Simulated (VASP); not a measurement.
Input of a VASP 6.6.1 run:

Contents of INCAR:

```
SYSTEM = BAs
  PREC = Accurate
  ENCUT = 420
  EDIFF = 1E-6
  ISMEAR = -1
  SIGMA = 0.05
  LREAL = .FALSE.
  LASPH = .TRUE.
  NELM = 120
  ALGO = Normal
  ISIF = 2
  LWAVE = .FALSE.
  LCHARG = .FALSE.
  GGA = PS
  NBANDS = 11
  GGA_COMPAT = .FALSE.
  NELMDL = -8
```

File KPOINTS:

```
regular mesh
0
G
  9 9 1
  0 0 0
```

Contents of POSCAR:

```
BAs
1.0
    3.3620100000      0.0000000000      0.0000000000
   -1.6810050000      2.9115860000      0.0000000000
    0.0000000000      0.0000000000     15.0000000000
B As
1 1
Direct
    0.3333330000      0.6666670000      0.5000000000
    0.6666670000      0.3333330000      0.5000000000
```

Potentials or basis: VASP PAW PBE potentials, release 64 (B, As).

Command:

```sh
$ cat potpaw_PBE.64/B/POTCAR potpaw_PBE.64/As/POTCAR > POTCAR
$ mpirun -np 1 vasp_std > vasp.out
```

(1) What does it give for the band gap on the k mesh?

Results:

(1) 0.73 eV.

Caveat: there is no dipole correction, which matters where the two faces differ; semilocal functionals underestimate gaps, and a narrow one can read as zero.

Cost: the PBEsol single point behind this (2 atoms in its input) took 25 s of wall time on one MPI rank of Intel Xeon (Emerald Rapids). The host was shared with other jobs.
